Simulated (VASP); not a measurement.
Input of a VASP 6.6.1 run:

Contents of INCAR:

```
PREC = Accurate ; ENCUT = 520
EDIFF = 1E-7 ; ISMEAR = -1
SIGMA = 0.05 ; LREAL = False
LASPH = True ; NELM = 150
ALGO = Normal ; ISIF = 2
LWAVE = False ; LCHARG = False
ISPIN = 2 ; MAGMOM = 0
LORBIT = 11 ; NUPDOWN = 0.0
LMAXMIX = 6 ; GGA = PE
NBANDS = 19
```

The input KPOINTS:

```
Automatic mesh
0
Gamma
  8 8 8
```

The input POSCAR:

```
Gd
1.0
   -2.0250000000      2.0250000000      2.0250000000
    2.0250000000     -2.0250000000      2.0250000000
    2.0250000000      2.0250000000     -2.0250000000
Gd
1
Direct
    0.0000000000      0.0000000000      0.0000000000
```

Potentials or basis: VASP PAW PBE potentials, release 64 (Gd).

Command:

```bash
$ cat potpaw_PBE.64/Gd/POTCAR > POTCAR
$ mpirun -np 1 vasp_std > vasp.out
```

Task: What does it give for the pressure?

Result: -1.2 GPa.

Caveat: the total moment is fixed, so each spin has its own Fermi level.

Run time: the PBE single point behind this took 2.6 min on one MPI rank of AMD EPYC 9R45 (Zen 5). The host was shared with other jobs.
